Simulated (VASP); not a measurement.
# PbS (Immm) in VASP: a series of runs

PbS is run at these levels: LDA; tasks: single point.

Program: VASP 6.6.1. These are calculated values, not measurements. Logs are shortened: lines on timing, memory, paths and dates and some standing lists are left out, and cuts for length are marked.

**1. The cell of the first run**

It takes space group Immm (No. 71, orthorhombic). The conventional cell has a = 4.093 Å, b = 4.167 Å, c = 5.788 Å, α = 90.00°, β = 90.00°, γ = 90.00°. Within 3.8 Å of Pb (site symmetry mmm) lie 6 S at 2.89 to 2.92 Å. S (site symmetry mmm) has 6 Pb at 2.89 to 2.92 Å within 3.8 Å.

**2. Single point, LDA (strained cell)**

File INCAR:

```
SYSTEM = PbS
  PREC = Accurate
  ENCUT = 500
  EDIFF = 1E-6
  ISMEAR = 0
  SIGMA = 0.01
  LREAL = .FALSE.
  LASPH = .TRUE.
  NELM = 120
  ALGO = Normal
  ISIF = 2
  LWAVE = .FALSE.
  LCHARG = .FALSE.
  GGA = CA
  NBANDS = 17
  GGA_COMPAT = .FALSE.
```

File KPOINTS:

```
regular mesh
0
G
  10 10 10
  0 0 0
```

File POSCAR:

```
PbS
1.0
    0.0262174210      2.9201390068      2.8939215858
    2.9201390068      0.0262174210      2.8939215858
    2.9463564279      2.9463564279      0.0000000001
Pb S
1 1
Direct
    0.0000000000      0.0000000000      0.0000000000
    0.5000000000      0.5000000000      0.5000000000
```

Potentials or basis: VASP PAW LDA potentials, release 64 (Pb_d, S).

Run with:

```bash
$ cat potpaw_LDA.64/Pb_d/POTCAR potpaw_LDA.64/S/POTCAR > POTCAR
$ mpirun -np 1 vasp_std > vasp.out
```

OUTCAR:

```text
SYSTEM = PbS
   PREC = Accurate
   ENCUT = 500
   EDIFF = 1E-6
   ISMEAR = 0
   LREAL = .FALSE.
   LASPH = .TRUE.
   NELM = 120
   ISIF = 2
   GGA = CA

 ion  position               nearest neighbor table
   1  0.000  0.000  0.000-   2 2.89   2 2.89   2 2.92   2 2.92   2 2.92   2 2.92
   2  0.500  0.500  0.500-   1 2.89   1 2.89   1 2.92   1 2.92   1 2.92   1 2.92

  LATTYP: Found a body centered orthorhombic cell.
 ALAT       =     4.0926231551
 B/A-ratio  =     1.0181189575
 C/A-ratio  =     1.4142135623

  Lattice vectors:

 A1 = (   2.9201390069,   0.0262174211,  -2.8939215857)
 A2 = (  -2.9201390068,  -0.0262174210,  -2.8939215858)
 A3 = (   0.0262174210,   2.9201390068,   2.8939215858)

Analysis of symmetry for initial positions (statically):
=====================================================================
 Subroutine PRICEL returns:
 Original cell was already a primitive cell.

 Routine SETGRP: Setting up the symmetry group for a
 body centered orthorhombic supercell.

 Subroutine GETGRP returns: Found  8 space group operations
 (whereof  8 operations were pure point group operations)
 out of a pool of  8 trial point group operations.

The static configuration has the point symmetry D_2h.

Analysis of symmetry for dynamics (positions and initial velocities):
=====================================================================
 Subroutine PRICEL returns:
 Original cell was already a primitive cell.

 Routine SETGRP: Setting up the symmetry group for a
 body centered orthorhombic supercell.

 Subroutine GETGRP returns: Found  8 space group operations
 (whereof  8 operations were pure point group operations)
 out of a pool of  8 trial point group operations.

The dynamic configuration has the point symmetry D_2h.

 Subroutine INISYM returns: Found  8 space group operations
 (whereof  8 operations are pure point group operations),
 and found     1 'primitive' translations

----------------------------------------------------------------------------------------

                                     Primitive cell

  volume of cell :      49.3502

  direct lattice vectors                    reciprocal lattice vectors
     0.026217421  2.920139007  2.893921586    -0.172775932  0.172775932  0.172775932
     2.920139007  0.026217421  2.893921586     0.172775932 -0.172775932  0.172775932
     2.946356428  2.946356428  0.000000000     0.169701125  0.169701125 -0.172775932

  length of vectors
     4.111287063  4.111287063  4.166777220     0.299256693  0.299256693  0.295716869

  position of ions in fractional coordinates (direct lattice)
     0.000000000  0.000000000  0.000000000
     0.500000000  0.500000000  0.500000000

  ion indices of the primitive-cell ions
   primitive index   ion index
                 1           1
                 2           2

----------------------------------------------------------------------------------------

 KPOINTS: regular mesh

Automatic generation of k-mesh.
 Grid dimensions read from file:
 generate k-points for:   10   10   10

 Generating k-lattice:

  Cartesian coordinates                     Fractional coordinates (reciprocal lattice)
    -0.017277593  0.017277593  0.017277593     0.100000000  0.000000000  0.000000000
     0.017277593 -0.017277593  0.017277593     0.000000000  0.100000000  0.000000000
     0.016970112  0.016970112 -0.017277593    -0.000000000 -0.000000000  0.100000000

  Length of vectors
     0.029925669  0.029925669  0.029571687

  Shift w.r.t. Gamma in fractional coordinates (k-lattice)
     0.000000000  0.000000000  0.000000000

 Subroutine IBZKPT returns following result:
 ===========================================

 Found    171 irreducible k-points:

 Following reciprocal coordinates:
            Coordinates               Weight
  0.000000  0.000000  0.000000      1.000000
  0.100000 -0.000000  0.000000      4.000000
  0.200000 -0.000000  0.000000      4.000000
  0.300000  0.000000 -0.000000      4.000000
  0.400000 -0.000000  0.000000      4.000000
  0.500000  0.000000  0.000000      2.000000
[... 16 lines left out ...]
  0.300000  0.300000  0.000000      2.000000
  0.400000  0.300000  0.000000      4.000000
 [... further k-points ...]
   k-points           NKPTS =    171   k-points in BZ     NKDIM =    171   number of bands    NBANDS=     17
   number of dos      NEDOS =    301   number of ions     NIONS =      2
   total plane-waves  NPLWV =  27000
   dimension x,y,z NGX =    30 NGY =   30 NGZ =   30
   dimension x,y,z NGXF=    60 NGYF=   60 NGZF=   60
   ions per type =               1   1
   NGX,Y,Z   is equivalent  to a cutoff of  12.13, 12.13, 11.97 a.u.
   NGXF,Y,Z  is equivalent  to a cutoff of  24.26, 24.26, 23.94 a.u.
 SYSTEM =  PbS
   PREC   = accura    normal or accurate (medium, high low for compatibility)
   ISTART =      0    job   : 0-new  1-cont  2-samecut
   ICHARG =      2    charge: 1-file 2-atom 10-const
   ISPIN  =      1    spin polarized calculation?
   LNONCOLLINEAR =      F non collinear calculations
   LSORBIT =      F    spin-orbit coupling
   LASPH  =      T    aspherical Exc in radial PAW
   ENCUT  =  500.0 eV  36.75 Ry    6.06 a.u.   7.50  7.50  7.60*2*pi/ulx,y,z
   NELM   =    120;   NELMIN=  2; NELMDL= -5     # of ELM steps
   EDIFF  = 0.1E-05   stopping-criterion for ELM
   LREAL  =      F    real-space projection
   EDIFFG = 0.1E-04   stopping-criterion for IOM
   NSW    =      0    number of steps for IOM
   IBRION =     -1    ionic relax: 0-MD 1-quasi-New 2-CG
   NFREE  =      0    steps in history (QN), initial steepest desc. (CG)
   ISIF   =      2    stress and relaxation
   ISYM   =      2    0-nonsym 1-usesym 2-fastsym
   POTIM  = 0.5000    time-step for ionic-motion
   TEBEG  =    0.0;   TEEND  =   0.0 temperature during run
   PSTRESS=    0.0 pullay stress
   NELECT =      20.0000    total number of electrons
   NUPDOWN=      -1.0000    fix difference up-down
   EMIN   =  10.00;   EMAX   =-10.00  energy-range for DOS
   EFERMI =   0.00;   METHOD = LEGACY
   ISMEAR =     0;   SIGMA  =   0.01  broadening in eV -4-tet -1-fermi 0-gaus
   EFERMI_NEDOS =   21; number of points for ismear=-14 and -15
   IALGO  =     38    algorithm
   IMIX   =      4    mixing-type and parameters
     AMIX     =   0.40;   BMIX     =  1.00
     AMIX_MAG =   1.60;   BMIX_MAG =  1.00
  volume/ion in A,a.u.               =      24.68       166.52
  Fermi-wavevector in a.u.,A,eV,Ry     =   1.211496  2.289395 19.969570  1.467722
  Thomas-Fermi vector in A             =   2.347009
   LORBIT       =      0    0 simple, 1 ext, 2 COOP (PROOUT), +10 PAW based schemes
   GGA     = CA    functional components
   LHFCALC =     F    Hartree Fock is set to
   AEXX    =    0.0000 exact exchange contribution
   IVDW    =     0    specifies the selected vdW correction
   LEPSILON=     F    determine dielectric tensor
   LRPA    =     F    only Hartree local field effects (RPA)
 non-spin polarized calculation
 Gauss-broadening in eV      SIGMA  =   0.01
  energy-cutoff  :      500.00
  volume of cell :       49.35
 maximum number of plane-waves:      1277
 NGX is ok and might be reduce to    30

 number of electron      19.9999995 magnetization

 Free energy of the ion-electron system (eV)
  ---------------------------------------------------
  ext. energy  EPLUGINS =         0.00000000
  ---------------------------------------------------
  free energy    TOTEN  =        -9.99431468 eV

  energy without entropy =       -9.99431468  energy(sigma->0) =       -9.99431468

 E-fermi :   6.4285     XC(G=0): -10.2855

 val. band max:        6.3914944404   @ k =   0.5000   0.0000   0.0000
 cond. band min:       6.4659971109   @ k =   0.0000   0.0000   0.5000
 fundamental gap:      0.0745026705
 Fermi energy:         6.4284594379

 k-point     1 :       0.0000    0.0000    0.0000
  band No.  band energies     occupation
      1     -10.5326      2.00000
      2     -10.5296      2.00000
      3     -10.5291      2.00000
      4     -10.5250      2.00000
      5     -10.5183      2.00000
      6      -7.7381      2.00000
[... 9 lines left out ...]
     16      12.9639      0.00000
     17      14.6267      0.00000

 k-point     2 :       0.1000   -0.0000    0.0000
  band No.  band energies     occupation
      1     -10.5304      2.00000
      2     -10.5303      2.00000
      3     -10.5260      2.00000
      4     -10.5226      2.00000
      5     -10.5216      2.00000
      6      -7.6417      2.00000
[... 9 lines left out ...]
     16      13.1971      0.00000
     17      15.6133      0.00000

 k-point     3 :       0.2000   -0.0000    0.0000
  band No.  band energies     occupation
      1     -10.5403      2.00000
      2     -10.5340      2.00000
      3     -10.5280      2.00000
      4     -10.5105      2.00000
      5     -10.5078      2.00000
      6      -7.3633      2.00000
[... 9 lines left out ...]
     16      13.7993      0.00000
     17      17.3747      0.00000

 k-point     4 :       0.3000    0.0000   -0.0000
  band No.  band energies     occupation
      1     -10.5531      2.00000
      2     -10.5459      2.00000
      3     -10.5285      2.00000
      4     -10.4919      2.00000
      5     -10.4891      2.00000
      6      -6.9457      2.00000
[... 9 lines left out ...]
     16      14.6834      0.00000
     17      18.9403      0.00000

 k-point     5 :       0.4000   -0.0000    0.0000
  band No.  band energies     occupation
      1     -10.5634      2.00000
      2     -10.5559      2.00000
      3     -10.5290      2.00000
      4     -10.4767      2.00000
      5     -10.4738      2.00000
      6      -6.5038      2.00000
[... 9 lines left out ...]
     16      15.7541      0.00000
     17      17.9509      0.00000

 k-point     6 :       0.5000    0.0000    0.0000
  band No.  band energies     occupation
      1     -10.5673      2.00000
      2     -10.5597      2.00000
      3     -10.5292      2.00000
      4     -10.4708      2.00000
      5     -10.4679      2.00000
      6      -6.2897      2.00000
[... 9 lines left out ...]
     16      16.4211      0.00000
     17      17.0043      0.00000

 k-point     7 :       0.1000    0.1000    0.0000
  band No.  band energies     occupation
      1     -10.5370      2.00000
      2     -10.5267      2.00000
      3     -10.5224      2.00000
      4     -10.5222      2.00000
      5     -10.5217      2.00000
      6      -7.6081      2.00000
[... 9 lines left out ...]
     16      13.8458      0.00000
     17      15.4829      0.00000

 k-point     8 :       0.2000    0.1000    0.0000
  band No.  band energies     occupation
      1     -10.5437      2.00000
      2     -10.5340      2.00000
      3     -10.5277      2.00000
      4     -10.5135      2.00000
      5     -10.5060      2.00000
      6      -7.3858      2.00000
[... 9 lines left out ...]
     16      14.2752      0.00000
     17      16.3940      0.00000
[... 203 lines left out ...]
      1     -10.6152      2.00000
      2     -10.5389      2.00000
      3     -10.5263      2.00000
      4     -10.4869      2.00000
      5     -10.4636      2.00000
      6      -6.1161      2.00000
[... 9 lines left out ...]
     16      16.7113      0.00000
     17      17.3928      0.00000

 k-point    20 :      -0.4000    0.2000   -0.0000
  band No.  band energies     occupation
      1     -10.6044      2.00000
      2     -10.5471      2.00000
      3     -10.5162      2.00000
      4     -10.4898      2.00000
      5     -10.4701      2.00000
      6      -6.0655      2.00000
[... 9 lines left out ...]
     16      15.6007      0.00000
     17      18.1868      0.00000

 k-point    21 :      -0.3000    0.2000   -0.0000
  band No.  band energies     occupation
      1     -10.5828      2.00000
      2     -10.5504      2.00000
      3     -10.5160      2.00000
      4     -10.4904      2.00000
      5     -10.4846      2.00000
      6      -6.3641      2.00000
[... 9 lines left out ...]
     16      16.4437      0.00000
     17      17.6372      0.00000

 k-point    22 :      -0.2000    0.2000    0.0000
  band No.  band energies     occupation
      1     -10.5580      2.00000
      2     -10.5493      2.00000
      3     -10.5230      2.00000
      4     -10.4996      2.00000
      5     -10.4913      2.00000
      6      -6.7891      2.00000
[... 9 lines left out ...]
     16      16.3479      0.00000
     17      16.8035      0.00000

 k-point    23 :       0.3000    0.3000    0.0000
  band No.  band energies     occupation
      1     -10.6360      2.00000
      2     -10.5530      2.00000
      3     -10.5027      2.00000
      4     -10.4797      2.00000
      5     -10.4776      2.00000
      6      -6.6168      2.00000
[... 9 lines left out ...]
     16      16.9995      0.00000
     17      17.1991      0.00000

 k-point    24 :       0.4000    0.3000    0.0000
  band No.  band energies     occupation
      1     -10.6644      2.00000
      2     -10.5532      2.00000
      3     -10.5050      2.00000
      4     -10.4718      2.00000
      5     -10.4642      2.00000
      6      -6.2602      2.00000
[... 9 lines left out ...]
     16      17.4710      0.00000
     17      17.9553      0.00000

 [... further k-points ...]

------------------------ aborting loop because EDIFF is reached ----------------------------------------

  FORCE on cell =-STRESS in cart. coord.  units (eV):
  Direction    XX          YY          ZZ          XY          YZ          ZX
  --------------------------------------------------------------------------------------
  -------------------------------------------------------------------------------------
  Total        0.1088517      0.1088517      0.5429764     -0.0905923     -0.0000000     -0.0000000
  in kB        3.5339235      3.5339235     17.6279861     -2.9411227     -0.0000000     -0.0000000
  external PRESSURE =       8.2319444 kB  Pullay stress =       0.0000000 kB

 VOLUME and BASIS-vectors are now :
 -----------------------------------------------------------------------------
  energy-cutoff  :      500.00
  volume of cell :       49.35
      direct lattice vectors                 reciprocal lattice vectors
     0.026217421  2.920139007  2.893921586    -0.172775932  0.172775932  0.172775932
     2.920139007  0.026217421  2.893921586     0.172775932 -0.172775932  0.172775932
     2.946356428  2.946356428  0.000000000     0.169701125  0.169701125 -0.172775932

 POSITION                                       TOTAL-FORCE (eV/Angst)
 -----------------------------------------------------------------------------------
      0.00000      0.00000      0.00000        -0.000000      0.000000     -0.000000
      2.94636      2.94636      2.89392         0.000000     -0.000000      0.000000
 -----------------------------------------------------------------------------------
    total drift:                               -0.000000      0.000000      0.000000

  FREE ENERGIE OF THE ION-ELECTRON SYSTEM (eV)
  ---------------------------------------------------
  free  energy   TOTEN  =        -9.9943146764 eV

  energy  without entropy=       -9.9943146764  energy(sigma->0) =       -9.99431468
```

It took 2.6 min on 1 thread of Intel Xeon 8481C, shared host; peak memory 0.25 GiB.

Results:

```
Free energy            : -9.9943 eV
Pressure               : 0.8 GPa
Band gap on the k mesh : zero (bands 10 and 11 overlap by 0.07 eV)
```

Levels at points of the mesh, in eV from the Fermi level:
```tsv
k point	band 7	band 8	band 9	band 10	band 11	band 12	band 13	band 14
(0.00, 0.00, 0.00)	-6.05	-2.57	-2.56	-2.42	5.09	5.09	5.31	6.29
(0.50, 0.00, 0.00)	-9.31	-2.12	-2.06	-0.07	-0.04	1.52	1.64	8.48
(0.50, 0.50, 0.00)	-7.48	-5.83	-4.01	-3.83	3.38	5.64	5.66	5.67
(0.00, 0.00, 0.50)	-9.39	-2.05	-2.03	0.04	0.04	1.68	1.69	8.46
(0.50, 0.00, 0.50)	-7.42	-5.82	-3.95	-3.85	3.42	5.45	5.70	5.82
```

Caveat: the cell differs from its parent crystal (strained cell); semilocal functionals underestimate gaps, and a narrow one can read as zero; spin-orbit coupling is left out, which moves the levels of the heavy elements.

[end of part 1 of 2]

The gap in the log of VASP goes by the Fermi energy; the results here count the filled bands.